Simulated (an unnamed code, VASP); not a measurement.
# HfC in VASP and in the unnamed code

POSCAR

```
HfC
1.0
    3.7234168979      0.0000000000      0.0000000000
   -1.8617084490      3.2245736225      0.0000000000
    0.0000000000      0.0000000000      6.1122794607
Hf C
2 2
Direct
    0.3333333333      0.6666666667      0.4996013827
    0.6666666667      0.3333333333      0.9996013827
    0.3333333333      0.6666666667      0.8753986173
    0.6666666667      0.3333333333      0.3753986173
```

INCAR.step1

```
ALGO = Normal
EDIFF = 1E-4
ENCUT = 600
GGA = PE
ISMEAR = 0
LASPH = True
LCHARG = False
LREAL = False
LWAVE = True
NELM = 100
PREC = Accurate
SIGMA = 0.1
```

INCAR.step2

```
ALGO = Normal
EDIFF = 1E-6
EDIFFG = -0.05
ENCUT = 600
IBRION = 2
ISIF = 3
ISMEAR = 0
ISTART = 1
LASPH = True
LCHARG = False
LMIXTAU = True
LREAL = False
LWAVE = False
METAGGA = R2SCAN
NELM = 100
NSW = 80
PREC = Accurate
SIGMA = 0.1
```

File KPOINTS:

```
k-points
0
Gamma
  6 6 4
```

Input for the unnamed code:

```yaml
crystal:
  lattice:
    - [3.7234168979, 0.0, 0.0]
    - [-1.861708449, 3.2245736225, 0.0]
    - [0.0, 0.0, 6.1122794607]
  atoms:
    - { symbol: Hf, position: [0.3333333333, 0.6666666667, 0.4996013827] }
    - { symbol: Hf, position: [0.6666666667, 0.3333333333, 0.9996013827] }
    - { symbol: C, position: [0.3333333333, 0.6666666667, 0.8753986173] }
    - { symbol: C, position: [0.6666666667, 0.3333333333, 0.3753986173] }
basis:
  ecutwfc: 500
kpoints:
  mp_grid: { grid: [6, 6, 4] }
hamiltonian:
  xc: r2scan
scf:
  occupations: { method: gaussian, width: 0.1 }
output:
  forces: true
  stress: true
  eigenvalues: true
relax:
  adjacent_minimum: "off"
  f_tol: 0.05
  max_steps: 60
  cell: { stress_tol: 0.5 }
```

Alike in both runs: task relaxation of cell and atoms; functional r2SCAN; k mesh 6 × 6 × 4; occupations gaussian, width 0.1 eV; no spin polarisation.

|  | VASP | unnamed code |
| --- | --- | --- |
| version | VASP 6.6.1 | unnamed code |
| potentials or method | VASP PAW PBE potentials, release 64 (Hf_pv, C), cutoff 600 eV | scalar-relativistic, plane waves, PAW |
| valence electrons in the cell | 28 | 60 |

VASP gave:

```
gap on the k mesh at the Fermi level, each at its own relaxed structure (eV)  : none
relaxed volume (Å³/atom)                                                      : 14.72
relaxed length of the cell vector where the two differ most in proportion (Å) : 4.639
```

Problem. Estimate the unnamed code's values.

Solution. gap on the k mesh at the Fermi level, each at its own relaxed structure (eV): none; relaxed volume (Å³/atom): 14.79; relaxed length of the cell vector where the two differ most in proportion (Å): 4.650.

VASP's potentials were made for PBE, not for r2SCAN. A gap of «none» marks a metal or a gap that the smearing closes. VASP's potentials hold 28 valence electrons a cell and the unnamed code's 60, so a difference there can come from the potentials and not from the codes.

Spin-orbit coupling is off throughout. Noted on VASP's run: the volume moved by over 15 %.

Time and hardware:

|  | VASP | unnamed code |
| --- | --- | --- |
| wall time | not given | 150 s |
| run on | 1 core | 1 thread |
| processor | Intel Xeon Platinum 8259CL (Skylake/Cascade Lake) | virtual AMD Turin (Zen 5) |
| launch command | `mpirun -np 1 vasp_std > vasp.out` | `dft run input.yaml --threads 1 --pin off --max-ram 2560MiB --backend cpu --events-out ev --progress --plain --runs-dir out` |

Each time is that of a single run on a shared host, so it is rough. The unnamed code's time covers its whole relaxation, of 12 steps. The unnamed code was a development build. These times show the scale of the cost.
